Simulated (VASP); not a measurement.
Crystal: Cr5Ru.

```
Cr Ru
1.0
     0.00000    3.23951    3.23951
     3.23951    0.00000    3.23951
     3.23951    3.23951    0.00000
Cr Ru
5 1
Direct
  0.62500 0.62500 0.62500
  0.12500 0.62500 0.62500
  0.62500 0.62500 0.12500
  0.62500 0.12500 0.62500
  0.25000 0.25000 0.25000
  0.00000 0.00000 0.00000
```

* Program: VASP 6.6.1
* Task: relaxation of cell and atoms
* Functional: PBE
* Potentials or basis: VASP PAW PBE potentials, release 64 (Cr_pv, Ru_pv)
* Cutoff: 600 eV
* k mesh: 5 × 5 × 5
* Occupations: fermi-dirac, width 0.1 eV
* Spin: no spin polarisation

At the start: pressure 22.0 GPa; volume 11.33 Å³/atom.

Where does the relaxation end?

Over 9 steps the energy falls by 58.9 meV/atom and the volume is 12.21 Å³/atom (+7.8 %); space group F-43m (No. 216, to 0.1 Å) before and after.

Step by step:
```csv
step,energy change (eV),largest force (eV/Å),pressure (GPa),volume (Å³)
1,0.0000,0.6144,22.01,67.99
2,0.6892,0.3517,-25.77,84.49
3,-0.3528,0.0297,-0.92,73.55
4,-0.3535,0.0455,-0.15,73.32
5,-0.3534,0.0532,0.23,73.21
6,-0.3535,0.0214,0.33,73.18
7,-0.3535,0.0075,0.28,73.20
8,-0.3535,0.0038,-0.32,73.37
9,-0.3536,0.0020,0.00,73.28
```

Final structure:
```
CELL_PARAMETERS angstrom
0.00000 3.32141 3.32141
3.32141 0.00000 3.32141
3.32141 3.32141 0.00000
ATOMIC_POSITIONS crystal
Cr 0.62389 0.62389 0.62389
Cr 0.12834 0.62389 0.62389
Cr 0.62389 0.62389 0.12834
Cr 0.62389 0.12834 0.62389
Cr 0.25000 0.25000 0.25000
Ru 0.00000 0.00000 0.00000
```

Caveat: the run has no spin polarisation.

Cost: the PBE cell relaxation behind this (6 atoms in its input) took 7.1 min of wall time on one MPI rank of Intel Xeon Platinum 8259CL (Skylake/Cascade Lake). Launch command: `mpirun -np 1 vasp_std > vasp.out`. The host was shared with other jobs, which can slow a run.
